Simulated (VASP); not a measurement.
## AlAs: relaxation of cell and atoms with r2SCAN+D4

AlAs:

```
CELL_PARAMETERS angstrom
0.00000 2.83040 2.83040
2.83040 0.00000 2.83040
2.83040 2.83040 0.00000
ATOMIC_POSITIONS crystal
Al 0.00000 0.00000 0.00000
As 0.75000 0.75000 0.75000
```

```
Program                : VASP 6.6.1
Task                   : relaxation of cell and atoms
Functional             : r2SCAN
Dispersion             : D4
Potentials or basis    : VASP PAW PBE potentials, release 64 (Al, As)
Cutoff                 : 550 eV
k mesh                 : 6 × 6 × 6
Occupations            : gaussian, width 0.01 eV
Spin                   : no spin polarisation
Dipole correction      : no
Further INCAR settings : ALGO = Normal; EDIFF = 1e-07; IBRION = 2; EDIFFG = -0.01; NSW = 100; ISIF = 3
```

* Relaxed volume: 22.64 Å³/atom
* Relaxed cell: a = 4.001 Å, b = 4.001 Å, c = 4.001 Å, α = 60.00°, β = 60.00°, γ = 60.00°
* Space group after relaxing (to 0.1 Å): F-43m (No. 216)
* Energy gained by relaxing: 0.0 meV/atom
* Ionic steps: 2
* Pressure after relaxing: 0.0 GPa
* Band gap on the k mesh: 1.79 eV (least direct gap 2.72 eV)
* Dispersion energy per atom: -0.118 eV

Final structure:
```
Al As
1.0
     0.00000    2.82896    2.82896
     2.82896    0.00000    2.82896
     2.82896    2.82896    0.00000
Al As
1 1
Direct
  0.00000 0.00000 0.00000
  0.75000 0.75000 0.75000
```

Levels at points of the mesh, in eV from the valence-band top:
```tsv
k point	band 1	band 2	band 3	band 4	band 5	band 6	band 7	band 8
(0.00, 0.00, 0.00)	-12.33	0.00	0.00	0.00	2.72	4.71	4.71	4.71
(0.50, 0.00, 0.00)	-10.84	-5.70	-0.85	-0.85	2.66	5.10	5.10	8.40
(0.50, 0.50, 0.00)	-10.26	-5.55	-2.25	-2.25	1.79	2.68	11.20	11.20
```

Run time: 2.2 min on 1 thread of Intel Xeon 8259CL (shared host), peak memory 0.19 GiB.

Caveat: the PAW data sets were made with another functional, which shifts forces and pressure a little. A k mesh can miss the band edges.
